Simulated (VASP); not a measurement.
# HfSnGeAu3 (P-6m2) in VASP: single point with PBE

Aim: the single point of HfSnGeAu3 with PBE.

Program: VASP 6.6.1. These are calculated values, not measurements. Logs are shortened: lines on timing, memory, paths and dates and some standing lists are left out, and cuts for length are marked.

## 1. The cell of the first run

It takes space group P-6m2 (No. 187, hexagonal). The conventional cell has a = 5.553 Å, b = 5.553 Å, c = 4.881 Å, α = 90.00°, β = 90.00°, γ = 120.00°. Within 3.8 Å of Hf (site symmetry -6m2) lie 6 Au at 2.91 Å and 3 Sn at 3.21 Å and 3 Ge at 3.21 Å. Sn (site symmetry -6m2) has 6 Au at 2.93 Å and 3 Hf at 3.21 Å and 3 Ge at 3.21 Å within 3.9 Å. Ge (site symmetry -6m2) has 3 Sn at 3.21 Å and 3 Hf at 3.21 Å and 12 Au at 3.70 Å within 4.2 Å. Au (site symmetry mm2) has 4 Au at 2.75 to 2.81 Å and 2 Hf at 2.91 Å and 2 Sn at 2.93 Å and 4 Ge at 3.70 Å within 3.7 Å.

The cell was generated, and may not be a known phase.

## 2. Single point, PBE

The input, INCAR:

```
SYSTEM = HfSnGeAu3
  PREC = Accurate
  ENCUT = 500
  EDIFF = 1E-6
  ISMEAR = 0
  SIGMA = 0.2
  LREAL = .FALSE.
  LASPH = .TRUE.
  NELM = 120
  ALGO = Normal
  ISIF = 2
  LWAVE = .FALSE.
  LCHARG = .FALSE.
  GGA = PE
  NBANDS = 44
  GGA_COMPAT = .FALSE.
```

The input, KPOINTS:

```
Automatic mesh
0
G
  3 3 4
  0 0 0
```

The input, POSCAR:

```
HfSnGeAu3
1.0
    5.5534668090      0.0000000000      0.0000000000
   -2.7767334045      4.8094433357      0.0000000000
    0.0000000000      0.0000000000      4.8807974070
Hf Sn Ge Au
1 1 1 3
Direct
    0.0000000000      0.0000000000      0.0000000000
    0.3333333333      0.6666666667      0.0000000000
    0.6666666667      0.3333333333      0.0000000000
    0.6701952404      0.8350976202      0.5000000000
    0.1649023798      0.8350976202      0.5000000000
    0.1649023798      0.3298047596      0.5000000000
```

Potentials or basis: VASP PAW PBE potentials, release 64 (Hf_pv, Sn_d, Ge_d, Au).

On the command line:

```
$ cat potpaw_PBE.64/Hf_pv/POTCAR potpaw_PBE.64/Sn_d/POTCAR potpaw_PBE.64/Ge_d/POTCAR potpaw_PBE.64/Au/POTCAR > POTCAR
$ mpirun -np 1 vasp_std > vasp.out
```

OUTCAR:

```text
SYSTEM = HfSnGeAu3
   PREC = Accurate
   ENCUT = 500
   EDIFF = 1E-6
   ISMEAR = 0
   LREAL = .FALSE.
   LASPH = .TRUE.
   NELM = 120
   ISIF = 2
   GGA = PE

 ion  position               nearest neighbor table
   1  0.000  0.000  0.000-   5 2.91   5 2.91   4 2.91   4 2.91   6 2.91   6 2.91   2 3.21   3 3.21
                             3 3.21   2 3.21   3 3.21   2 3.21
   2  0.333  0.667  0.000-   5 2.93   5 2.93   4 2.93   4 2.93   6 2.93   6 2.93   1 3.21   3 3.21
                             3 3.21   1 3.21   1 3.21   3 3.21
   3  0.667  0.333  0.000-   1 3.21   2 3.21   2 3.21   1 3.21   1 3.21   2 3.21
   4  0.670  0.835  0.500-   5 2.75   6 2.75   5 2.81   6 2.81   1 2.91   1 2.91   2 2.93   2 2.93

   5  0.165  0.835  0.500-   4 2.75   6 2.75   4 2.81   6 2.81   1 2.91   1 2.91   2 2.93   2 2.93

   6  0.165  0.330  0.500-   4 2.75   5 2.75   4 2.81   5 2.81   1 2.91   1 2.91   2 2.93   2 2.93

  LATTYP: Found a hexagonal cell.
 ALAT       =     5.5534668090
 C/A-ratio  =     0.8788739674

  Lattice vectors:

 A1 = (   5.5534668090,   0.0000000000,   0.0000000000)
 A2 = (  -2.7767334045,   4.8094433357,   0.0000000000)
 A3 = (   0.0000000000,   0.0000000000,   4.8807974070)

Analysis of symmetry for initial positions (statically):
=====================================================================
 Subroutine PRICEL returns:
 Original cell was already a primitive cell.

 Routine SETGRP: Setting up the symmetry group for a
 hexagonal supercell.

 Subroutine GETGRP returns: Found 12 space group operations
 (whereof 12 operations were pure point group operations)
 out of a pool of 24 trial point group operations.

The static configuration has the point symmetry D_3h.

Analysis of symmetry for dynamics (positions and initial velocities):
=====================================================================
 Subroutine PRICEL returns:
 Original cell was already a primitive cell.

 Routine SETGRP: Setting up the symmetry group for a
 hexagonal supercell.

 Subroutine GETGRP returns: Found 12 space group operations
 (whereof 12 operations were pure point group operations)
 out of a pool of 24 trial point group operations.

The dynamic configuration has the point symmetry D_3h.

 Subroutine INISYM returns: Found 12 space group operations
 (whereof 12 operations are pure point group operations),
 and found     1 'primitive' translations

----------------------------------------------------------------------------------------

                                     Primitive cell

  volume of cell :     130.3616

  direct lattice vectors                    reciprocal lattice vectors
     5.553466809  0.000000000  0.000000000     0.180067701  0.103962136  0.000000000
    -2.776733404  4.809443336  0.000000000     0.000000000  0.207924271  0.000000000
     0.000000000  0.000000000  4.880797407     0.000000000  0.000000000  0.204884554

  length of vectors
     5.553466809  5.553466809  4.880797407     0.207924271  0.207924271  0.204884554

  position of ions in fractional coordinates (direct lattice)
     0.000000000  0.000000000  0.000000000
     0.333333333  0.666666667  0.000000000
     0.666666667  0.333333333  0.000000000
     0.670195240  0.835097620  0.500000000
     0.164902380  0.835097620  0.500000000
     0.164902380  0.329804760  0.500000000

  ion indices of the primitive-cell ions
   primitive index   ion index
                 1           1
                 2           2
                 3           3
                 4           4
                 5           5
                 6           6

----------------------------------------------------------------------------------------

 KPOINTS: Automatic mesh

Automatic generation of k-mesh.
 Grid dimensions read from file:
 generate k-points for:    3    3    4

 Generating k-lattice:

  Cartesian coordinates                     Fractional coordinates (reciprocal lattice)
     0.060022567  0.034654045  0.000000000     0.333333333  0.000000000  0.000000000
     0.000000000  0.069308090  0.000000000     0.000000000  0.333333333  0.000000000
     0.000000000  0.000000000  0.051221139     0.000000000  0.000000000  0.250000000

  Length of vectors
     0.069308090  0.069308090  0.051221139

  Shift w.r.t. Gamma in fractional coordinates (k-lattice)
     0.000000000  0.000000000  0.000000000

 Subroutine IBZKPT returns following result:
 ===========================================

 Found      9 irreducible k-points:

 Following reciprocal coordinates:
            Coordinates               Weight
  0.000000  0.000000  0.000000      1.000000
  0.333333  0.000000  0.000000      6.000000
  0.333333  0.333333  0.000000      2.000000
  0.000000  0.000000  0.250000      2.000000
  0.333333  0.000000  0.250000     12.000000
  0.333333  0.333333  0.250000      4.000000
  0.000000  0.000000  0.500000      1.000000
  0.333333  0.000000  0.500000      6.000000
  0.333333  0.333333  0.500000      2.000000
   k-points           NKPTS =      9   k-points in BZ     NKDIM =      9   number of bands    NBANDS=     44
   number of dos      NEDOS =    301   number of ions     NIONS =      6
   total plane-waves  NPLWV =  63504
   dimension x,y,z NGX =    42 NGY =   42 NGZ =   36
   dimension x,y,z NGXF=    84 NGYF=   84 NGZF=   72
   ions per type =               1   1   1   3
   NGX,Y,Z   is equivalent  to a cutoff of  12.57, 12.57, 12.26 a.u.
   NGXF,Y,Z  is equivalent  to a cutoff of  25.15, 25.15, 24.52 a.u.
 SYSTEM =  HfSnGeAu3
   PREC   = accura    normal or accurate (medium, high low for compatibility)
   ISTART =      0    job   : 0-new  1-cont  2-samecut
   ICHARG =      2    charge: 1-file 2-atom 10-const
   ISPIN  =      1    spin polarized calculation?
   LNONCOLLINEAR =      F non collinear calculations
   LSORBIT =      F    spin-orbit coupling
   LASPH  =      T    aspherical Exc in radial PAW
   ENCUT  =  500.0 eV  36.75 Ry    6.06 a.u.  10.13 10.13  8.90*2*pi/ulx,y,z
   NELM   =    120;   NELMIN=  2; NELMDL= -5     # of ELM steps
   EDIFF  = 0.1E-05   stopping-criterion for ELM
   LREAL  =      F    real-space projection
   EDIFFG = 0.1E-04   stopping-criterion for IOM
   NSW    =      0    number of steps for IOM
   IBRION =     -1    ionic relax: 0-MD 1-quasi-New 2-CG
   NFREE  =      0    steps in history (QN), initial steepest desc. (CG)
   ISIF   =      2    stress and relaxation
   ISYM   =      2    0-nonsym 1-usesym 2-fastsym
   POTIM  = 0.5000    time-step for ionic-motion
   TEBEG  =    0.0;   TEEND  =   0.0 temperature during run
   PSTRESS=    0.0 pullay stress
   NELECT =      71.0000    total number of electrons
   NUPDOWN=      -1.0000    fix difference up-down
   EMIN   =  10.00;   EMAX   =-10.00  energy-range for DOS
   EFERMI =   0.00;   METHOD = LEGACY
   ISMEAR =     0;   SIGMA  =   0.20  broadening in eV -4-tet -1-fermi 0-gaus
   EFERMI_NEDOS =   21; number of points for ismear=-14 and -15
   IALGO  =     38    algorithm
   IMIX   =      4    mixing-type and parameters
     AMIX     =   0.40;   BMIX     =  1.00
     AMIX_MAG =   1.60;   BMIX_MAG =  1.00
  volume/ion in A,a.u.               =      21.73       146.62
  Fermi-wavevector in a.u.,A,eV,Ry     =   1.336937  2.526445 24.319070  1.787401
  Thomas-Fermi vector in A             =   2.465525
   LORBIT       =      0    0 simple, 1 ext, 2 COOP (PROOUT), +10 PAW based schemes
   GGA     = PE    functional components
   LHFCALC =     F    Hartree Fock is set to
   AEXX    =    0.0000 exact exchange contribution
   IVDW    =     0    specifies the selected vdW correction
   LEPSILON=     F    determine dielectric tensor
   LRPA    =     F    only Hartree local field effects (RPA)
 non-spin polarized calculation
 Gauss-broadening in eV      SIGMA  =   0.20
  energy-cutoff  :      500.00
  volume of cell :      130.36
 maximum number of plane-waves:      3336
 NGX is ok and might be reduce to    42

 number of electron      71.0000001 magnetization

 Free energy of the ion-electron system (eV)
  ---------------------------------------------------
  ext. energy  EPLUGINS =         0.00000000
  ---------------------------------------------------
  free energy    TOTEN  =       -27.74250874 eV

  energy without entropy =      -27.64222663  energy(sigma->0) =      -27.69236768

 E-fermi :   7.1424     XC(G=0): -11.1356

 val. band max:        7.0797977826   @ k =   0.3333   0.0000   0.5000
 cond. band min:       7.1599183933   @ k =   0.3333   0.0000   0.5000
 fundamental gap:      0.0801206107
 Fermi energy:         7.1423525891

 k-point     1 :       0.0000    0.0000    0.0000
  band No.  band energies     occupation
      1     -24.5073      2.00000
      2     -24.4389      2.00000
      3     -24.4389      2.00000
      4     -17.7466      2.00000
      5     -17.7137      2.00000
      6     -17.7137      2.00000
[... 36 lines left out ...]
     43      10.4798      0.00000
     44      11.7628      0.00000

 k-point     2 :       0.3333    0.0000    0.0000
  band No.  band energies     occupation
      1     -24.5073      2.00000
      2     -24.4395      2.00000
      3     -24.4388      2.00000
      4     -17.7463      2.00000
      5     -17.7137      2.00000
      6     -17.7136      2.00000
[... 36 lines left out ...]
     43      10.7326      0.00000
     44      11.8862      0.00000

 k-point     3 :       0.3333    0.3333    0.0000
  band No.  band energies     occupation
      1     -24.5073      2.00000
      2     -24.4394      2.00000
      3     -24.4392      2.00000
      4     -17.7462      2.00000
      5     -17.7136      2.00000
      6     -17.7136      2.00000
[... 271 lines left out ...]
     43      11.6345      0.00000
     44      12.0432      0.00000

 k-point     9 :       0.3333    0.3333    0.5000
  band No.  band energies     occupation
      1     -24.5119      2.00000
      2     -24.4378      2.00000
      3     -24.4376      2.00000
      4     -17.7458      2.00000
      5     -17.7137      2.00000
      6     -17.7137      2.00000
[... 36 lines left out ...]
     43      11.2047      0.00000
     44      11.8808      0.00000

------------------------ aborting loop because EDIFF is reached ----------------------------------------

  FORCE on cell =-STRESS in cart. coord.  units (eV):
  Direction    XX          YY          ZZ          XY          YZ          ZX
  --------------------------------------------------------------------------------------
  -------------------------------------------------------------------------------------
  Total       -0.1796823     -0.1796823     -0.1321025      0.0000000      0.0000000      0.0000000
  in kB       -2.2083403     -2.2083403     -1.6235731      0.0000000      0.0000000      0.0000000
  external PRESSURE =      -2.0134179 kB  Pullay stress =       0.0000000 kB

 VOLUME and BASIS-vectors are now :
 -----------------------------------------------------------------------------
  energy-cutoff  :      500.00
  volume of cell :      130.36
      direct lattice vectors                 reciprocal lattice vectors
     5.553466809  0.000000000  0.000000000     0.180067701  0.103962136  0.000000000
    -2.776733404  4.809443336  0.000000000     0.000000000  0.207924271  0.000000000
     0.000000000  0.000000000  4.880797407     0.000000000  0.000000000  0.204884554

 POSITION                                       TOTAL-FORCE (eV/Angst)
 -----------------------------------------------------------------------------------
      0.00000      0.00000      0.00000         0.000000     -0.000000     -0.000000
     -0.00000      3.20630      0.00000         0.000000     -0.000000     -0.000000
      2.77673      1.60315      0.00000         0.000000     -0.000000     -0.000000
      1.40306      4.01635      2.44040         0.015171      0.008759      0.000000
     -1.40306      4.01635      2.44040        -0.015171      0.008759      0.000000
     -0.00000      1.58618      2.44040         0.000000     -0.017518     -0.000000
 -----------------------------------------------------------------------------------
    total drift:                                0.000001     -0.000000      0.000000

  FREE ENERGIE OF THE ION-ELECTRON SYSTEM (eV)
  ---------------------------------------------------
  free  energy   TOTEN  =       -27.7425087374 eV

  energy  without entropy=      -27.6422266325  energy(sigma->0) =      -27.69236768
```

It took 77 s on 1 thread of Intel Xeon 8481C, shared host; peak memory 0.27 GiB.

What came out:

```yaml
Free_energy: -27.7425 eV
Pressure: -0.2 GPa
Largest_force: 0.018 eV/Å
Band_gap_on_the_k_mesh: zero (an odd number of electrons rules out a gap without spin polarisation)
```

Forces on the atoms (eV/Å):
```
Hf   0.000  0.000  0.000
Sn   0.000  0.000  0.000
Ge   0.000  0.000  0.000
Au   0.015  0.009  0.000
Au  -0.015  0.009  0.000
Au   0.000 -0.018  0.000
```

Levels at points of the mesh, in eV from the Fermi level:
```tsv
k point	band 32	band 33	band 34	band 35	band 36	band 37	band 38	band 39	band 40	band 41
(0.00, 0.00, 0.00)	-2.69	-2.22	-1.99	0.52	0.52	0.64	0.64	0.75	2.05	2.62
(0.00, 0.00, 0.50)	-2.26	-1.99	-1.08	0.20	0.20	0.27	0.27	1.40	1.51	1.95
```

Caveat: the k points lie up to 0.44 Å⁻¹ apart, too coarse for converged energies and pressures of a metal; spin-orbit coupling is left out, which moves the levels of the heavy elements.

The gap in the log of VASP goes by the Fermi energy; the results here count the filled bands.